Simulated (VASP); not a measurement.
# Te2Mo in VASP: vibrations by perturbation theory with LDA

Aim: the vibrations by perturbation theory of Te2Mo with LDA.

Program: VASP 6.6.1. These are calculated values, not measurements. Logs are shortened: lines on timing, memory, paths and dates and some standing lists are left out, and cuts for length are marked.

### Step 1. The cell of the first run

The cell holds a slab with vacuum, 6 atoms: a = 3.518 Å, b = 3.518 Å, c = 28.000 Å, α = 90.00°, β = 90.00°, γ = 120.00°.

### Step 2. Vibrations by perturbation theory, LDA

INCAR

```
SYSTEM = Te2Mo
PREC = Accurate
ENCUT = 520
EDIFF = 1E-8
ISMEAR = 0
SIGMA = 0.01
LREAL = .FALSE.
LASPH = .TRUE.
NELM = 60
ALGO = Normal
ISIF = 2
LWAVE = .FALSE.
LCHARG = .FALSE.
GGA = CA
NBANDS = 35
IBRION = 8
NSW = 1
KPAR = 4
```

KPOINTS

```
regular mesh
0
G
  10 10 1
  0 0 0
```

POSCAR

```
Te2Mo
1.0
    3.5180000000      0.0000000000      0.0000000000
   -1.7590000000      3.0466773705      0.0000000000
    0.0000000000      0.0000000000     28.0000000000
Mo Te
2 4
Direct
    0.3333333333      0.6666666667      0.3781447392
    0.6666666667      0.3333333333      0.6218552608
    0.6666666667      0.3333333333      0.4417097991
    0.6666666667      0.3333333333      0.3147836988
    0.3333333333      0.6666666667      0.6852163012
    0.3333333333      0.6666666667      0.5582902009
```

Potentials or basis: VASP PAW LDA potentials, release 64 (Mo_sv, Te).

Run with:

```
$ cat potpaw_LDA.64/Mo_sv/POTCAR potpaw_LDA.64/Te/POTCAR > POTCAR
$ mpirun -np 4 vasp_std > vasp.out
```

OUTCAR:

```text
SYSTEM = Te2Mo
   PREC = Accurate
   ENCUT = 520
   EDIFF = 1E-8
   ISMEAR = 0
   LREAL = .FALSE.
   LASPH = .TRUE.
   NELM = 60
   ISIF = 2
   GGA = CA
   IBRION = 8
   NSW = 1

 ion  position               nearest neighbor table
   1  0.333  0.667  0.378-   4 2.70   4 2.70   4 2.70   3 2.70   3 2.70   3 2.70
   2  0.667  0.333  0.622-   5 2.70   5 2.70   5 2.70   6 2.70   6 2.70   6 2.70
   3  0.667  0.333  0.442-   1 2.70   1 2.70   1 2.70   4 3.55
   4  0.667  0.333  0.315-   1 2.70   1 2.70   1 2.70   3 3.55
   5  0.333  0.667  0.685-   2 2.70   2 2.70   2 2.70   6 3.55
   6  0.333  0.667  0.558-   2 2.70   2 2.70   2 2.70   5 3.55

  LATTYP: Found a hexagonal cell.
 ALAT       =     3.5180000000
 C/A-ratio  =     7.9590676521

  Lattice vectors:

 A1 = (   3.5180000000,   0.0000000000,   0.0000000000)
 A2 = (  -1.7590000000,   3.0466773705,   0.0000000000)
 A3 = (   0.0000000000,   0.0000000000,  28.0000000000)

Analysis of symmetry for initial positions (statically):
=====================================================================
 Subroutine PRICEL returns:
 Original cell was already a primitive cell.

 Routine SETGRP: Setting up the symmetry group for a
 hexagonal supercell.

 Subroutine GETGRP returns: Found 12 space group operations
 (whereof 12 operations were pure point group operations)
 out of a pool of 24 trial point group operations.

The static configuration has the point symmetry D_3d.

Analysis of symmetry for dynamics (positions and initial velocities):
=====================================================================
 Subroutine PRICEL returns:
 Original cell was already a primitive cell.

 Routine SETGRP: Setting up the symmetry group for a
 hexagonal supercell.

 Subroutine GETGRP returns: Found 12 space group operations
 (whereof 12 operations were pure point group operations)
 out of a pool of 24 trial point group operations.

The dynamic configuration has the point symmetry D_3d.

 Subroutine INISYM returns: Found 12 space group operations
 (whereof 12 operations are pure point group operations),
 and found     1 'primitive' translations

----------------------------------------------------------------------------------------

                                     Primitive cell

  volume of cell :     300.1099

  direct lattice vectors                    reciprocal lattice vectors
     3.518000000  0.000000000  0.000000000     0.284252416  0.164113209  0.000000000
    -1.759000000  3.046677370  0.000000000     0.000000000  0.328226418  0.000000000
     0.000000000  0.000000000 28.000000000     0.000000000  0.000000000  0.035714286

  length of vectors
     3.518000000  3.518000000 28.000000000     0.328226418  0.328226418  0.035714286

  position of ions in fractional coordinates (direct lattice)
     0.333333333  0.666666667  0.378144739
     0.666666667  0.333333333  0.621855261
     0.666666667  0.333333333  0.441709799
     0.666666667  0.333333333  0.314783699
     0.333333333  0.666666667  0.685216301
     0.333333333  0.666666667  0.558290201
[... 126 lines left out ...]
 Fermi energy:         1.8100304510

 k-point     1 :       0.0000    0.0000    0.0000
  band No.  band energies     occupation
      1     -58.9688      2.00000
      2     -58.9688      2.00000
      3     -33.3317      2.00000
      4     -33.3317      2.00000
      5     -33.2022      2.00000
      6     -33.2022      2.00000
[... 521 lines left out ...]
     34       5.4437      0.00000
     35       6.2309      0.00000

------------------------ aborting loop because EDIFF is reached ----------------------------------------

  FORCE on cell =-STRESS in cart. coord.  units (eV):
  Direction    XX          YY          ZZ          XY          YZ          ZX
  --------------------------------------------------------------------------------------
  -------------------------------------------------------------------------------------
  Total       -1.8140445     -1.8140445      0.3754931     -0.0000000     -0.0000000      0.0000000
  in kB       -9.6845218     -9.6845218      2.0046210     -0.0000000     -0.0000000      0.0000000
  external PRESSURE =      -5.7881409 kB  Pullay stress =       0.0000000 kB

 VOLUME and BASIS-vectors are now :
 -----------------------------------------------------------------------------
  energy-cutoff  :      520.00
  volume of cell :      300.11
      direct lattice vectors                 reciprocal lattice vectors
     3.518000000  0.000000000  0.000000000     0.284252416  0.164113209  0.000000000
    -1.759000000  3.046677370  0.000000000     0.000000000  0.328226418  0.000000000
     0.000000000  0.000000000 28.000000000     0.000000000  0.000000000  0.035714286

 POSITION                                       TOTAL-FORCE (eV/Angst)
 -----------------------------------------------------------------------------------
     -0.00000      2.03112     10.58805         0.000000     -0.000000      0.000865
      1.75900      1.01556     17.41195         0.000000      0.000000     -0.000865
      1.75900      1.01556     12.36787        -0.000000      0.000000      0.058038
      1.75900      1.01556      8.81394        -0.000000      0.000000     -0.057222
     -0.00000      2.03112     19.18606        -0.000000     -0.000000      0.057222
     -0.00000      2.03112     15.63213        -0.000000      0.000000     -0.058038
 -----------------------------------------------------------------------------------
    total drift:                                0.000000      0.000000     -0.000000

  FREE ENERGIE OF THE ION-ELECTRON SYSTEM (eV)
  ---------------------------------------------------
  free  energy   TOTEN  =       -41.0798676856 eV

  energy  without entropy=      -41.0798676856  energy(sigma->0) =      -41.07986769

[... ionic steps 2 to 12 ...]

--------------------------------------- Ionic step       13  -------------------------------------------

------------------------ aborting loop because EDIFF is reached ----------------------------------------

[... ionic steps 14 to 14 ...]

--------------------------------------- Ionic step       15  -------------------------------------------

 Free energy of the ion-electron system (eV)
  ---------------------------------------------------
  ---------------------------------------------------
  free energy    TOTEN  =        -0.08679970 eV

  energy without entropy =       -0.08679970

------------------------ aborting loop because EDIFF is reached ----------------------------------------

 INTERNAL STRAIN TENSOR  FOR ION    4  DIRECTION 3   (eV/Angst):
 -----------------------------------------------------------------------------
     9.69165  0.00000  0.00000
     0.00000  9.69165  0.00000
    -0.00000 -0.00000 25.96939

 INTERNAL STRAIN TENSOR FOR ION    6 for displacements in x,y,z  (eV/Angst):
          X           Y           Z          XY          YZ          ZX
  --------------------------------------------------------------------------------
  x     0.00000     0.00000     0.00000    -3.49421     0.00000     9.61629
  y    -3.49421     3.49421     0.00000     0.00000    11.56817     0.00000
  z     9.19056     9.19056    23.90406     0.00000     0.00000     0.00000

 SECOND DERIVATIVES (NOT SYMMETRIZED)
 ------------------------------------
               1X          1Y          1Z          2X          2Y          2Z          3X          3Y          3Z          4X          4Y          4Z          5X          5Y          5Z          6X          6Y          6Z
  1X   -14.715551    0.000000    0.000000    0.045758    0.000000    0.000000    7.168511    0.000000    0.000000    7.428083    0.000000    0.000000   -0.007212   -0.000000    0.000000    0.080412    0.000000    0.000000
  1Y     0.000000  -14.715551   -0.000000    0.000000    0.045758    0.000000    0.000000    7.168511    0.000000    0.000000    7.428083   -0.000000    0.000000   -0.007212    0.000000    0.000000    0.080412   -0.000000
  1Z     0.000000    0.000000  -22.678042    0.000000   -0.000000    0.102642    0.000000    0.000000   11.018026    0.000000    0.000000   11.496600    0.000000   -0.000000   -0.013043    0.000000    0.000000    0.073818
  2X     0.045758    0.000000    0.000000  -14.715551    0.000000    0.000000    0.080412    0.000000    0.000000   -0.007212   -0.000000    0.000000    7.428083    0.000000    0.000000    7.168511    0.000000    0.000000
  2Y     0.000000    0.045758    0.000000    0.000000  -14.715551   -0.000000    0.000000    0.080412   -0.000000    0.000000   -0.007212    0.000000    0.000000    7.428083   -0.000000    0.000000    7.168511    0.000000
  2Z     0.000000   -0.000000    0.102642    0.000000    0.000000  -22.678042    0.000000    0.000000    0.073818    0.000000   -0.000000   -0.013043    0.000000    0.000000   11.496600    0.000000    0.000000   11.018026
  3X     7.164583    0.000000    0.000000    0.077665    0.000000    0.000000   -7.008267    0.000000    0.000000   -0.324318    0.000000    0.000000   -0.012002   -0.000000    0.000000    0.102340    0.000000    0.000000
  3Y     0.000000    7.164583    0.000000    0.000000    0.077665    0.000000    0.000000   -7.008267    0.000000   -0.000000   -0.324318    0.000000    0.000000   -0.012002    0.000000    0.000000    0.102340   -0.000000
  3Z    -0.000000   -0.000000   11.016423    0.000000   -0.000000    0.082322    0.000000    0.000000  -13.014227   -0.000000    0.000000    1.616482    0.000000    0.000000    0.012150    0.000000   -0.000000    0.286851
  4X     7.423716    0.000000    0.000000   -0.009966    0.000000    0.000000   -0.322608   -0.000000    0.000000   -7.081245    0.000000    0.000000    0.001190    0.000000    0.000000   -0.011087    0.000000    0.000000
  4Y     0.000000    7.423716    0.000000    0.000000   -0.009966    0.000000    0.000000   -0.322608    0.000000   -0.000000   -7.081245    0.000000    0.000000    0.001190    0.000000    0.000000   -0.011087    0.000000
  4Z     0.000000    0.000000   11.485284    0.000000    0.000000   -0.022857    0.000000   -0.000000    1.627883    0.000000    0.000000  -13.104089    0.000000    0.000000   -0.005515    0.000000   -0.000000    0.019293
  5X    -0.009966    0.000000    0.000000    7.423716    0.000000    0.000000   -0.011087    0.000000    0.000000    0.001190    0.000000    0.000000   -7.081245    0.000000    0.000000   -0.322608   -0.000000    0.000000
  5Y     0.000000   -0.009966    0.000000    0.000000    7.423716    0.000000    0.000000   -0.011087    0.000000    0.000000    0.001190    0.000000   -0.000000   -7.081245    0.000000    0.000000   -0.322608    0.000000
  5Z     0.000000    0.000000   -0.022857    0.000000    0.000000   11.485284    0.000000   -0.000000    0.019293    0.000000    0.000000   -0.005515    0.000000    0.000000  -13.104089    0.000000   -0.000000    1.627883
  6X     0.077665    0.000000    0.000000    7.164583    0.000000    0.000000    0.102340    0.000000    0.000000   -0.012002   -0.000000    0.000000   -0.324318    0.000000    0.000000   -7.008267    0.000000    0.000000
  6Y     0.000000    0.077665    0.000000    0.000000    7.164583    0.000000    0.000000    0.102340   -0.000000    0.000000   -0.012002    0.000000   -0.000000   -0.324318    0.000000    0.000000   -7.008267    0.000000
  6Z     0.000000   -0.000000    0.082322   -0.000000   -0.000000   11.016423    0.000000   -0.000000    0.286851    0.000000    0.000000    0.012150   -0.000000    0.000000    1.616482    0.000000    0.000000  -13.014227

 Eigenvectors and eigenvalues of the dynamical matrix
 ----------------------------------------------------

   1 f  =    8.916303 THz    56.022787 2PiTHz  297.415869 cm-1    36.874851 meV
             X         Y         Z           dx          dy          dz
     -0.000000  2.031118 10.588053     0.000000    0.000000    0.603097
      1.759000  1.015559 17.411947     0.000000   -0.000000   -0.603097
      1.759000  1.015559 12.367874    -0.000000    0.000000   -0.254520
      1.759000  1.015559  8.813944    -0.000000   -0.000000   -0.267382
     -0.000000  2.031118 19.186056    -0.000000    0.000000    0.267382
     -0.000000  2.031118 15.632126    -0.000000   -0.000000    0.254520
[... 145 lines left out ...]
  18 f/i=    0.001606 THz     0.010093 2PiTHz    0.053583 cm-1     0.006643 meV
             X         Y         Z           dx          dy          dz
     -0.000000  2.031118 10.588053    -0.359491   -0.085348    0.000000
      1.759000  1.015559 17.411947    -0.359491   -0.085348    0.000000
      1.759000  1.015559 12.367874    -0.414859   -0.098493    0.000000
      1.759000  1.015559  8.813944    -0.414704   -0.098457    0.000000
     -0.000000  2.031118 19.186056    -0.414704   -0.098457    0.000000
     -0.000000  2.031118 15.632126    -0.414859   -0.098493    0.000000

--------------------------------------------------------------------------------------------------------

 ELASTIC MODULI CONTR FROM IONIC RELAXATION (kBar)
 Direction    XX          YY          ZZ          XY          YZ          ZX
 --------------------------------------------------------------------------------
 XX        -173.2991   -101.8996   -373.2371      0.0000     -7.2931      0.0000
 YY        -101.8996   -173.2991   -373.2371      0.0000      7.2931      0.0000
 ZZ        -373.2371   -373.2371  -1022.3195      0.0000     -0.0000      0.0000
 XY           0.0000      0.0000      0.0000    -35.6998     -0.0000     -7.3965
 YZ          -7.2931      7.2931     -0.0000     -0.0000   -506.2362     -0.0000
 ZX           0.0000      0.0000      0.0000     -7.3965     -0.0000   -367.1569
 --------------------------------------------------------------------------------
```

Wall time 45 min (4 MPI ranks of Oxide Virtual Turin-like, shared host); peak memory 1.2 GiB.

What came out:

```
Highest phonon frequency at Γ, LO-TO splitting left out : 297 cm⁻¹
```

Phonon frequencies in cm⁻¹ (negative: imaginary):
```tsv
q point	frequencies
(0.000, 0.000, 0.000)	0 0 0 20 20 29 119 119 120 120 176 178 239 239 239 239 297 297
```

Caveat: there is no dipole correction, which matters where the two faces differ; spin-orbit coupling is left out, which moves the levels of the heavy elements.
